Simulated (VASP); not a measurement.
**PtS2: relaxation of cell and atoms with r2SCAN+rVV10**

The system is PtS2.

```
Pt S
1.0
     3.57143    0.00000    0.00000
    -1.78571    3.09294    0.00000
     0.00000    0.00000    4.77873
Pt S
1 2
Direct
  0.00000 0.00000 0.00000
  0.66667 0.33333 0.74960
  0.33333 0.66667 0.25040
```

* Program: VASP 6.6.1
* Task: relaxation of cell and atoms
* Functional: r2SCAN
* Dispersion: rVV10
* Potentials or basis: VASP PAW PBE potentials, release 64 (Pt, S)
* Cutoff: 600 eV
* k mesh: 12 × 12 × 6
* Occupations: fermi-dirac, width 0.03 eV
* Spin: no spin polarisation
* Dipole correction: no
* Further INCAR settings: ALGO = Normal; EDIFF = 1e-07; IBRION = 2; EDIFFG = -0.01; NSW = 100; ISIF = 3

| Property | Result |
| --- | --- |
| Relaxed volume | 18.68 Å³/atom |
| Relaxed cell | a = 3.555 Å, b = 3.555 Å, c = 5.120 Å, α = 90.00°, β = 90.00°, γ = 120.00° |
| Space group after relaxing (to 0.1 Å) | P-3m1 (No. 164) |
| Energy gained by relaxing | 7.1 meV/atom |
| Ionic steps | 11 |
| Pressure after relaxing | 0.0 GPa |
| Largest force after relaxing | 0.004 eV/Å |
| Band gap on the k mesh | 0.84 eV (least direct gap 1.12 eV) |

Forces on the atoms (eV/Å):
```
Pt   0.000  0.000  0.000
S    0.000  0.000  0.004
S    0.000  0.000 -0.004
```

The path:
```
step  energy change (eV)  largest force (eV/Å)  pressure (GPa)  volume (Å³)
   1              0.0000                0.1436            2.11        52.79
   2              0.0056                0.3598           -3.10        54.57
   3             -0.0054                0.0693           -0.12        53.51
   4             -0.0086                0.0942           -0.03        53.66
   5             -0.0129                0.1682            0.27        54.08
   6             -0.0161                0.1243            0.20        54.47
   7             -0.0207                0.0009            0.10        55.54
   8             -0.0209                0.0310            0.08        55.82
   9             -0.0210                0.0292           -0.36        56.12
  10             -0.0211                0.0076           -0.20        56.01
  11             -0.0212                0.0041            0.02        56.03
```

Final structure:
```
Pt S
1.0
     3.55491    0.00000    0.00000
    -1.77746    3.07864    0.00000
     0.00000    0.00000    5.11956
Pt S
1 2
Direct
  0.00000 0.00000 0.00000
  0.66667 0.33333 0.76058
  0.33333 0.66667 0.23942
```

Levels at points of the mesh, in eV from the valence-band top:
| k point | band 9 | band 10 | band 11 | band 12 | band 13 | band 14 |
| --- | --- | --- | --- | --- | --- | --- |
| (0.00, 0.00, 0.00) | -1.08 | -1.08 | 0.00 | 2.27 | 2.27 | 5.16 |
| (0.50, 0.00, 0.00) | -3.22 | -3.09 | -2.49 | 1.70 | 2.74 | 5.77 |
| (0.00, 0.00, 0.50) | -1.32 | -1.32 | -1.12 | 2.81 | 2.81 | 6.00 |
| (0.50, 0.00, 0.50) | -2.81 | -2.81 | -1.46 | 1.89 | 2.40 | 5.45 |

Wall time 73 min on 1 thread of Intel(R) Xeon(R) Platinum 8375C CPU @ 2.90GHz (Ice Lake), with other jobs on the host, peak memory 0.41 GiB.

Caveat: the PAW data sets were made with another functional, which shifts forces and pressure a little; spin-orbit coupling is left out, which moves the levels of the heavy elements. A k mesh can miss the band edges.
